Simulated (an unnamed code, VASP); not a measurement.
TaC in VASP and in the unnamed code

The input INCAR:

```
SYSTEM = TaC
ALGO = Normal ; EDIFF = 1E-6
ENCUT = 600 ; GGA = PE
GGA_COMPAT = .False. ; ISIF = 2
ISMEAR = 0 ; LASPH = .True.
LCHARG = .False. ; LREAL = .False.
LWAVE = .False. ; NBANDS = 14
NELM = 120 ; PREC = Accurate
SIGMA = 0.019000000000000003
```

KPOINTS

```
k-points
0
Gamma
  10 10 10
  0 0 0
```

Contents of POSCAR:

```
TaC
1.0
    0.0000000000      2.2230000000      2.2230000000
    2.2230000000      0.0000000000      2.2230000000
    2.2230000000      2.2230000000      0.0000000000
Ta C
1 1
Direct
    0.0000000000      0.0000000000      0.0000000000
    0.5000000000      0.5000000000      0.5000000000
```

The input input.yaml:

```yaml
crystal:
  lattice:
    - [0.0, 2.223, 2.223]
    - [2.223, 0.0, 2.223]
    - [2.223, 2.223, 0.0]
  atoms:
    - { symbol: Ta, position: [0.0, 0.0, 0.0] }
    - { symbol: C, position: [0.5, 0.5, 0.5] }
kpoints:
  mp_grid: { grid: [10, 10, 10] }
scf:
  occupations: { method: gaussian, width: 0.019 }
hamiltonian:
  xc: pbe
  pseudopotentials: { kind: all_electron, lapw: { basis_error: 0.001 } }
output:
  forces: true
  stress: true
  eigenvalues: true
```

Alike in both runs: task single point; functional PBE; k mesh 10 × 10 × 10; occupations gaussian, width 0.019 eV; no spin polarisation.

|  | VASP | unnamed code |
| --- | --- | --- |
| version | VASP 6.6.1 | unnamed code |
| potentials or method | VASP PAW PBE potentials, release 64 (Ta_pv, C), cutoff 600 eV | all-electron LAPW, scalar-relativistic |

The unnamed code gave:

| Property | Result |
| --- | --- |
| gap on the k mesh at the Fermi level (eV) | none |
| pressure (GPa) | 6.5 |

Problem. Which values does VASP return?

Solution. gap on the k mesh at the Fermi level (eV): none; pressure (GPa): 7.2.

A gap of «none» marks a metal or a gap that the smearing closes. The unnamed code ran all-electron here, and VASP with PAW potentials.

Neither program's run includes spin-orbit coupling.

Time and hardware:

- unnamed code: 13 s of wall time on 1 thread of an Arm Neoverse V1, started by `dft run input.yaml --threads 1 --pin off --max-ram 3072MiB --backend cpu --events-out ev --progress --plain --runs-dir out`.

Each time is that of a single run on a host shared with other jobs, which can slow it. A time includes anything else that the run computed. The unnamed code was a development build.
